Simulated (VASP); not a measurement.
# Co (P6_3/mmc) in VASP: a series of runs, part 2 of 2

VASP 6.6.1.

**4. Single point, PBE, collinear spin, ferromagnetic start (volume scaled by 0.88)**

INCAR

```
PREC = Accurate
ENCUT = 520
EDIFF = 1E-6
ISMEAR = -1
SIGMA = 0.05
LREAL = False
LASPH = True
NELM = 150
ALGO = Normal
ISIF = 2
LWAVE = False
LCHARG = False
ISPIN = 2
MAGMOM = 1.707 1.707 1.725 1.725
LORBIT = 11
LMAXMIX = 4
GGA = PE
NBANDS = 30
```

KPOINTS

```
Automatic mesh
0
Gamma
  16 16 5
```

POSCAR

```
Co
1.0
    2.3910859939      0.0000000000      0.0000000000
   -1.1955429970      2.0707412134      0.0000000000
    0.0000000000      0.0000000000      7.7445847500
Co
4
Direct
    0.0000000000      1.0000000000      0.0000000000
    1.0000000000      1.0000000000      0.5000000000
    0.3333333333      0.6666666667      0.2500000000
    0.6666666667      0.3333333333      0.7500000000
```

Potentials or basis: VASP PAW PBE potentials, release 64 (Co).

Launch:

```bash
> cat potpaw_PBE.64/Co/POTCAR > POTCAR
> mpirun -np 1 vasp_std > vasp.out
```

OUTCAR:

```text
PREC = Accurate
   ENCUT = 520
   EDIFF = 1E-6
   ISMEAR = -1
   LREAL = False
   LASPH = True
   NELM = 150
   ISIF = 2
   ISPIN = 2
   LORBIT = 11
   GGA = PE

 ion  position               nearest neighbor table
   1  0.000  0.000  0.000-   3 2.38   4 2.38   4 2.38   3 2.38   4 2.38   3 2.38
   2  0.000  0.000  0.500-   3 2.38   4 2.38   4 2.38   3 2.38   4 2.38   3 2.38
   3  0.333  0.667  0.250-   1 2.38   2 2.38   1 2.38   2 2.38   1 2.38   2 2.38
   4  0.667  0.333  0.750-   1 2.38   2 2.38   1 2.38   2 2.38   1 2.38   2 2.38

  LATTYP: Found a hexagonal cell.
 ALAT       =     2.3910859939
 C/A-ratio  =     3.2389402848

  Lattice vectors:

 A1 = (   2.3910859939,   0.0000000000,   0.0000000000)
 A2 = (  -1.1955429970,   2.0707412134,   0.0000000000)
 A3 = (   0.0000000000,   0.0000000000,   7.7445847500)

Analysis of symmetry for initial positions (statically):
=====================================================================
 Subroutine PRICEL returns:
 Original cell was already a primitive cell.
[... 1003 lines left out ...]
      6      10.2414      1.00000
[... 781 lines left out ...]
     29      25.9906      0.00000
     30      27.4920      0.00000

 [... further k-points ...]
[... 5 lines left out ...]
  --------------------------------------------------------------------------------------
  -------------------------------------------------------------------------------------
  Total        8.3678962      8.3678962      8.5075680     -0.0000000      0.0000000      0.0000000
  in kB      349.6292067    349.6292067    355.4650049     -0.0000000      0.0000000      0.0000000
  external PRESSURE =     351.5744728 kB  Pullay stress =       0.0000000 kB

 VOLUME and BASIS-vectors are now :
 -----------------------------------------------------------------------------
  energy-cutoff  :      520.00
  volume of cell :       38.35
      direct lattice vectors                 reciprocal lattice vectors
     2.391085994  0.000000000  0.000000000     0.418220007  0.241459433  0.000000000
    -1.195542997  2.070741213  0.000000000     0.000000000  0.482918867  0.000000000
     0.000000000  0.000000000  7.744584750     0.000000000  0.000000000  0.129122481

 POSITION                                       TOTAL-FORCE (eV/Angst)
 -----------------------------------------------------------------------------------
      0.00000      0.00000      0.00000         0.000000      0.000000     -0.000000
      0.00000      0.00000      3.87229         0.000000      0.000000     -0.000000
     -0.00000      1.38049      1.93615        -0.000000     -0.000000      0.000000
      1.19554      0.69025      5.80844         0.000000      0.000000     -0.000000
 -----------------------------------------------------------------------------------
    total drift:                                0.000000     -0.000000      0.000000

  FREE ENERGIE OF THE ION-ELECTRON SYSTEM (eV)
  ---------------------------------------------------
  free  energy   TOTEN  =       -27.6470614252 eV

  energy  without entropy=      -27.6189590113  energy(sigma->0) =      -27.63301022

 total charge

# of ion       s       p       d       tot
------------------------------------------
    1        0.547   0.639   7.363   8.549
    2        0.547   0.639   7.363   8.549
    3        0.546   0.642   7.354   8.543
    4        0.546   0.642   7.354   8.543
--------------------------------------------------
tot          2.186   2.562  29.434  34.183

 magnetization (x)

# of ion       s       p       d       tot
------------------------------------------
    1       -0.015  -0.052   1.587   1.519
    2       -0.015  -0.052   1.587   1.519
    3       -0.015  -0.054   1.610   1.542
    4       -0.015  -0.054   1.610   1.542
--------------------------------------------------
tot         -0.061  -0.212   6.394   6.121
```

stdout:

```text
POSCAR found type information on POSCAR Co
 POSCAR found :  1 types and       4 ions
 scaLAPACK will be used
 LDA part: xc-table for (Slater+PW92), standard interpolation
 POSCAR, INCAR and KPOINTS ok, starting setup
 FFT: planning ... GRIDC
 FFT: planning ... GRID_SOFT
 FFT: planning ... GRID
 WAVECAR not read
 entering main loop
```

Wall time 2.2 min (1 thread of Intel Xeon 6975P-C (Granite Rapids), shared host); peak memory 0.26 GiB.

What came out:

| Item | Value |
| --- | --- |
| Free energy | -27.6471 eV |
| Pressure | 35.2 GPa |
| Net moment | 6.14 μB per cell |
| Site moments | Co +1.52, +1.54 μB |
| Valence electrons inside the program's atomic spheres | Co 8.55, 8.54 |

Stress tensor (GPa, compression positive):
```
34.96  0.00  0.00
 0.00 34.96  0.00
 0.00  0.00 35.55
```

Levels at points of the mesh, in eV from the Fermi level:
Spin up:
```csv
k point,band 18,band 19,band 20,band 21,band 22,band 23,band 24,band 25
"(0.00, 0.00, 0.00)",-1.43,-1.43,-1.04,-1.04,-0.56,-0.56,-0.21,7.48
"(0.50, 0.00, 0.00)",-0.32,-0.29,-0.26,0.30,1.53,2.97,3.64,8.09
```
Spin down:
```
           k point  band 11  band 12  band 13  band 14  band 15  band 16  band 17  band 18
(0.00, 0.00, 0.00)    -1.32    -1.06    -1.06    -1.00    -1.00    -0.22    -0.03    -0.03
(0.50, 0.00, 0.00)    -0.95    -0.21    -0.17     0.56     1.30     1.35     1.38     1.38
```

Caveat: the cell differs from its parent crystal (volume scaled by 0.88).

**5. Single point, PBE**

This run uses another cell than the first one, of 10.35 Å³/atom, 0.950 times its volume.

INCAR

```
PREC     = Accurate       # precision mode
ENCUT    = 520            # plane-wave cutoff, eV
EDIFF    = 1E-6           # SCF threshold, eV
ISMEAR   = -1             # smearing method
SIGMA    = 0.1            # smearing width, eV
LREAL    = F              # projectors in reciprocal space
LASPH    = T              # aspherical terms in the spheres
NELM     = 80             # most SCF steps
ALGO     = Normal         # electronic algorithm
ISIF     = 2              # what is computed and relaxed
LWAVE    = F              # write WAVECAR
LCHARG   = F              # write CHGCAR
GGA      = PE             # functional
NBANDS   = 26             # bands
```

KPOINTS

```
regular mesh
0
Gamma
  14 14 4
```

POSCAR

```
Co
1.0
    2.4488855840      0.0000000000      0.0000000000
   -1.2244427920      2.1207971267      0.0000000000
    0.0000000000      0.0000000000      7.9717265137
Co
4
Direct
    0.0000000000      1.0000000000      1.0000000000
    0.0000000000      1.0000000000      0.5000000000
    0.3333333333      0.6666666667      0.2500000000
    0.6666666667      0.3333333333      0.7500000000
```

Launch:

```bash
> cat potpaw_PBE.64/Co/POTCAR > POTCAR
> mpirun -np 1 vasp_std > vasp.out
```

It took 86 s on 1 thread of AMD EPYC 7R13, shared host; peak memory 0.16 GiB.

Results (log left out):

```yaml
Free_energy: -27.4767 eV
Pressure: -0.9 GPa
Band_gap_on_the_k_mesh: zero (band 18 reaches 11.31 eV, above the bottom of band 19 at 10.13 eV)
```

Levels at points of the mesh, in eV from the Fermi level:
| k point | band 14 | band 15 | band 16 | band 17 | band 18 | band 19 | band 20 | band 21 | band 22 | band 23 |
| --- | --- | --- | --- | --- | --- | --- | --- | --- | --- | --- |
| (0.00, 0.00, 0.00) | -1.60 | -1.60 | -0.84 | -0.84 | -0.47 | -0.47 | -0.19 | -0.19 | -0.10 | 0.27 |
| (0.50, 0.00, 0.00) | 0.32 | 0.32 | 0.36 | 0.38 | 0.47 | 0.48 | 0.51 | 0.52 | 1.65 | 3.18 |
| (0.00, 0.00, 0.50) | -1.76 | -1.57 | -1.57 | -0.65 | -0.65 | -0.65 | -0.65 | 0.07 | 0.07 | 0.07 |
| (0.50, 0.00, 0.50) | -0.82 | -0.04 | -0.04 | 0.34 | 0.34 | 0.46 | 0.46 | 1.91 | 1.91 | 3.38 |

Caveat: the run has no spin polarisation. Spin polarisation is off, so any magnetic state and its effect on volume and gap are missing.

**6. Overview**

```tsv
spin	cell	k mesh	smearing	gap on the mesh (eV)	pressure (GPa)	moment (μB)
collinear, antiferromagnetic start	a = 2.495, b = 2.495, c = 8.082 Å, angles 90.0, 90.0, 120.0°, 4 atoms	14 × 14 × 4	fermi-dirac 0.05 eV	none	-8.7	0.34
collinear, ferromagnetic start	a = 2.495, b = 2.495, c = 8.082 Å, angles 90.0, 90.0, 120.0°, 4 atoms	14 × 14 × 4	fermi-dirac 0.05 eV	none	-0.8	6.52
collinear, ferromagnetic start	a = 2.391, b = 2.391, c = 7.745 Å, angles 90.0, 90.0, 120.0°, 4 atoms	16 × 16 × 5	fermi-dirac 0.05 eV	none	35.2	6.14
off	a = 2.449, b = 2.449, c = 7.972 Å, angles 90.0, 90.0, 120.0°, 4 atoms	14 × 14 × 4	fermi-dirac 0.1 eV	none	-0.9	-
```

Alike in all rows: task single point; level PBE; potentials or basis VASP PAW PBE potentials, release 64 (Co); cutoff (eV) 520.

Absolute energies hang on the potentials; compare differences alone.
